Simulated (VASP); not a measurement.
Wanted: the native input for a VASP 6.6.1 run.

```
Task                   : single point
Functional             : LDA
Potentials or basis    : VASP PAW LDA potentials, release 64 (Na_pv, Ga_d)
Cutoff                 : 520 eV
k mesh                 : 4 × 4 × 4
Occupations            : methfessel-paxton, width 0.1 eV
Spin                   : no spin polarisation
Dipole correction      : no
Further INCAR settings : ALGO = Normal; EDIFF = 1e-06; NBANDS = 31
```

The structure of NaGa3 lies in POSCAR:

```
NaGa3
1.0
    4.2385321404      0.0008984975      0.0234208347
    0.0008984975      4.2612142105     -0.0635237728
    0.0234208347     -0.0635237728      4.2923221903
Na Ga
1 3
Direct
    0.0016500000      0.0021600000      0.9996700000
    0.9969000000      0.5002300000      0.5100200000
    0.5013800000      0.0047400000      0.5068800000
    0.4916200000      0.4950400000      0.9987700000
```

These files were run (other wordings do the same):

INCAR

```
SYSTEM = NaGa3
ALGO     = Normal         ! electronic algorithm
EDIFF    = 1E-6           ! SCF threshold, eV
ENCUT    = 520            ! plane-wave cutoff, eV
ISIF     = 2              ! what is computed and relaxed
ISMEAR   = 1              ! smearing method
LASPH    = .True.         ! aspherical terms in the spheres
LCHARG   = .False.        ! write CHGCAR
LREAL    = .False.        ! projectors in reciprocal space
LWAVE    = .False.        ! write WAVECAR
NBANDS   = 31             ! bands
NELM     = 80             ! most SCF steps
PREC     = Accurate       ! precision mode
SIGMA    = 0.1            ! smearing width, eV
```

KPOINTS

```
k-points
0
Gamma
  4 4 4
  0 0 0
```

Potentials or basis: VASP PAW LDA potentials, release 64 (Na_pv, Ga_d).

Run with:

```console
$ cat potpaw_LDA.64/Na_pv/POTCAR potpaw_LDA.64/Ga_d/POTCAR > POTCAR
$ mpirun -np 1 vasp_std > vasp.out
```

Results of the run:

The pressure is -2.3 GPa, the largest force is 0.169 eV/Å and the band gap on the k mesh is zero (bands 23 and 24 overlap by 4.29 eV).

Caveat: the k points lie up to 0.37 Å⁻¹ apart, too coarse for converged energies and pressures of a metal.

It took 47 s on 1 thread of Intel(R) Xeon(R) Platinum 8259CL CPU @ 2.50GHz (Skylake/Cascade Lake), with other jobs on the host, peak memory 0.19 GiB.
